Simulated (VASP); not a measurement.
ZrSi10N16 (a cell with a defect), 27 atoms in the cell. The cell holds a defect, 27 atoms: a = 7.663 Å, b = 7.663 Å, c = 5.852 Å, α = 90.00°, β = 90.00°, γ = 120.00°. 

| Item | Value |
| --- | --- |
| Program | VASP 6.6.1 |
| Task | single point |
| Functional | PBE |
| Potentials or basis | VASP PAW PBE potentials, release 64 (Si, Zr_sv, N) |
| Cutoff | 520 eV |
| k mesh | 1 × 1 × 1 |
| Occupations | fermi-dirac, width 0.01 eV |
| Spin | no spin polarisation |
| Dipole correction | no |
| Charge | -4 |
| Further INCAR settings | ALGO = Normal; EDIFF = 1e-06; NBANDS = 85; NELECT = 136.0 |

Potentials or basis: VASP PAW PBE potentials, release 64 (Si, Zr_sv, N).

Command:

```sh
$ cat potpaw_PBE.64/Si/POTCAR potpaw_PBE.64/Zr_sv/POTCAR potpaw_PBE.64/N/POTCAR > POTCAR
$ mpirun -np 1 vasp_gam > vasp.out
```

Hardware: 1 thread of Intel(R) Xeon(R) Processor (Emerald Rapids), on a shared host.

Estimate the wall time of this run.

Run time: 50 s on 1 thread of Intel(R) Xeon(R) Processor (Emerald Rapids) (shared host), peak memory 0.39 GiB. Counts: scf iterations 18, k points 1.
